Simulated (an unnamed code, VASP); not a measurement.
## TaS2: VASP beside the unnamed code

INCAR

```
ALGO = Normal
DIPOL = 0.5 0.5 0.623
EDIFF = 1E-6
ENCUT = 400
GGA = PS
GGA_COMPAT = F
IDIPOL = 3
ISIF = 2
ISMEAR = 0
IVDW = 12
LASPH = T
LCHARG = F
LDIPOL = T
LREAL = F
LWAVE = F
NBANDS = 18
NELM = 120
NELMDL = -8
PREC = Accurate
SIGMA = 0.04
```

The input KPOINTS:

```
k-points
0
Gamma
  12 12 1
```

The input POSCAR:

```
TaS2
1.0
    3.2573325138      0.0000000000      0.0000000000
   -1.6286662569      2.8209327055      0.0000000000
    0.0000000000      0.0000000000     24.6800000000
S Ta
2 1
Direct
    0.3333333333      0.6666666667      0.5591364677
    0.3333333333      0.6666666667      0.6861160725
    0.0000000000      0.0000000000      0.6223976288
```

Input for the unnamed code:

```yaml
crystal:
  lattice:
    - [3.2573325138, 0.0, 0.0]
    - [-1.6286662569, 2.8209327055, 0.0]
    - [0.0, 0.0, 24.68]
  atoms:
    - { symbol: S, position: [0.3333333333, 0.6666666667, 0.5591364677] }
    - { symbol: Ta, position: [0.0, 0.0, 0.6223976288] }
    - { symbol: S, position: [0.3333333333, 0.6666666667, 0.6861160725] }
basis:
  ecutwfc: 420
kpoints:
  mp_grid: { grid: [12, 12, 1] }
hamiltonian:
  xc: pbesol
  dispersion: d3bj
  pseudopotentials: { kind: paw, paw: { folder: soft_1 } }
scf:
  occupations: { method: gaussian, width: 0.04 }
  n_extra_bands: 7
  max_iter: 160
output:
  forces: true
  eigenvalues: true
efield:
  axis: 3
  dipole_correction: true
```

Alike in both runs: task single point; functional PBEsol; dispersion D3(BJ); k mesh 12 × 12 × 1; occupations gaussian, width 0.04 eV; no spin polarisation.

|  | VASP | unnamed code |
| --- | --- | --- |
| version | VASP 6.6.1 | unnamed code |
| potentials or method | VASP PAW PBE potentials, release 64 (S, Ta_pv), cutoff 400 eV | scalar-relativistic, plane waves, PAW |
| valence electrons in the cell | 23 | 25 |

VASP gave:

| Quantity | Value |
| --- | --- |
| gap on the k mesh at the Fermi level (eV) | none |
| rms of the force components (eV/Å) | 0.061 |

Q: Estimate the unnamed code's values.

A: gap on the k mesh at the Fermi level (eV): none; rms of the force components (eV/Å): 0.058.

VASP's potentials were made for PBE, not for PBEsol, and the unnamed code warns of the same on its side. A gap of «none» marks a metal or a gap that the smearing closes. VASP's potentials hold 23 valence electrons a cell and the unnamed code's 25, so a difference there can come from the potentials and not from the codes.

Neither program's run includes spin-orbit coupling.

Cost of the runs:

|  | VASP | unnamed code |
| --- | --- | --- |
| wall time | not given | 7.4 s |
| run on | 1 core | 2 threads |
| processor | Intel Xeon 6975P-C (Granite Rapids) | Intel Xeon Platinum 8259CL (Skylake/Cascade Lake) |
| launch command | `mpirun -np 1 vasp_std > vasp.out` | `dft run input.yaml --threads 2 --pin off --max-ram 5120MiB --backend cpu --events-out ev --progress --plain --runs-dir out` |

Each run was timed once on a host shared with other jobs, which can slow it. A time includes anything else that the run computed. The unnamed code was a development build.
